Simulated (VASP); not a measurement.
I:

```
I
1.0
    -2.07741    2.07741    2.07741
     2.07741   -2.07741    2.07741
     2.07741    2.07741   -2.07741
I
1
Direct
  0.00000 0.00000 0.00000
```

Base run:

| Item | Value |
| --- | --- |
| Program | VASP 6.6.1 |
| Functional | PBE |
| Potentials or basis | VASP PAW PBE potentials, release 64 (I) |
| Cutoff | 520 eV |
| k mesh | 14 × 14 × 14 |
| Occupations | fermi-dirac, width 0.03 eV |
| Spin | no spin polarisation |

Its results: pressure 0.0 GPa.

Task: The run is repeated on the same cell with these changes: spin from no spin polarisation to non-collinear spin, zero start, spin-orbit coupling; further incar settings from ALGO = Normal; EDIFF = 1e-06; NBANDS = 10 to ALGO = Normal; EDIFF = 1e-06; NBANDS = 18. What comes out?

Result: Pressure 0.7 GPa; net moment 0.00 μB per cell.

Caveats: an odd number of electrons without spin polarisation forces a metal (at least some runs); a magnetic or distorted state may lie lower (at least some runs).

Wall time of the runs: PBE single point, 41 s; PBE single point with spin-orbit coupling, 3.7 min. They ran on one MPI rank of Intel Xeon 8259CL. Launch command of the longer: `mpirun -np 1 vasp_ncl > vasp.out`. This isn't a like-for-like benchmark. The hosts were shared with other jobs.
